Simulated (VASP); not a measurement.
Crystal: Ti3H.

```
Ti H
1.0
     3.89080    0.00000    0.00000
     0.00000    3.89080    0.00000
     0.00000    0.00000    3.89080
Ti H
3 1
Cartesian
  0.0000 1.9454 1.9454
  1.9454 0.0000 1.9454
  1.9454 1.9454 0.0000
  1.9454 1.9454 1.9454
```

The cell was generated, and may not be a known phase.

| Property | Result |
| --- | --- |
| Program | VASP 6.6.1 |
| Task | relaxation of cell and atoms |
| Functional | PBE |
| Potentials or basis | VASP PAW PBE potentials, release 64 (Ti_sv, H) |
| Cutoff | 600 eV |
| k mesh | 4 × 4 × 4 |
| Occupations | gaussian, width 0.1 eV |
| Spin | no spin polarisation |

At the start: pressure 5.9 GPa; volume 14.73 Å³/atom.

Problem. How do energy, volume and symmetry change on relaxing?

Solution. Over 3 steps the energy falls by 16.4 meV/atom and the volume is 15.66 Å³/atom (+6.3 %); space group Pm-3m (No. 221, to 0.1 Å) before and after.

The path:
| step | energy change (eV) | largest force (eV/Å) | pressure (GPa) | volume (Å³) |
| --- | --- | --- | --- | --- |
| 1 | 0.0000 | 0.0000 | 5.87 | 58.90 |
| 2 | -0.0616 | 0.0000 | -1.33 | 63.62 |
| 3 | -0.0656 | 0.0000 | 0.00 | 62.63 |

Final structure:
```xyz
4
Lattice="3.9712 0.0000 0.0000 0.0000 3.9712 0.0000 0.0000 0.0000 3.9712" Properties=species:S:1:pos:R:3 pbc="T T T"
Ti    0.0000    1.9856    1.9856
Ti    1.9856    0.0000    1.9856
Ti    1.9856    1.9856    0.0000
H     1.9856    1.9856    1.9856
```

Caveat: the k points lie up to 0.40 Å⁻¹ apart in the final cell, too coarse for converged energies and pressures of a metal.

Time and hardware: a run of the PBE cell relaxation behind this (4 atoms in its input) took 26 s (wall time) on one MPI rank of Intel Xeon 8481C. Command: `mpirun -np 1 vasp_std > vasp.out`. The host was shared, so the time is rough.
